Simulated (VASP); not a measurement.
Here is a VASP 6.6.1 calculation.

The input INCAR:

```
PREC = Accurate
ENCUT = 520
EDIFF = 1E-6
ISMEAR = 0
SIGMA = 0.1
LREAL = F
LASPH = T
NELM = 150
ALGO = Normal
ISIF = 2
LWAVE = F
LCHARG = F
ISPIN = 2
MAGMOM = 4.38 0
LORBIT = 11
LMAXMIX = 4
GGA = PS
NBANDS = 20
```

KPOINTS

```
regular mesh
0
Gamma
  14 14 14
```

Contents of POSCAR:

```
MnSe
1.0
    0.0000000000      2.5694489332      2.5694489332
    2.5694489332      0.0000000000      2.5694489332
    2.5694489332      2.5694489332      0.0000000000
Mn Se
1 1
Direct
    0.0000000000      0.0000000000      0.0000000000
    0.5000000000      0.5000000000      0.5000000000
```

Potentials or basis: VASP PAW PBE potentials, release 64 (Mn_pv, Se).

Run with:

```console
$ cat potpaw_PBE.64/Mn_pv/POTCAR potpaw_PBE.64/Se/POTCAR > POTCAR
$ mpirun -np 1 vasp_std > vasp.out
```

(1) Estimate the site moments.

(2) What does it give for the pressure?

(3) What does it give for the net moment?

## Answers

(1) Mn +3.85; Se +0.06 μB.

(2) 4.4 GPa.

(3) 4.18 μB per cell.

Caveat: the cell stands under pressure; the PAW data sets were made with another functional, which shifts forces and pressure a little; a cell with one magnetic atom can't hold antiferromagnetic order, which such compounds often take.

Run time: the PBEsol single point behind this (2 atoms in its input) took 81 s (wall time) on one MPI rank of Intel Xeon 6975P-C (Granite Rapids). The host was shared with other jobs, which can slow a run.
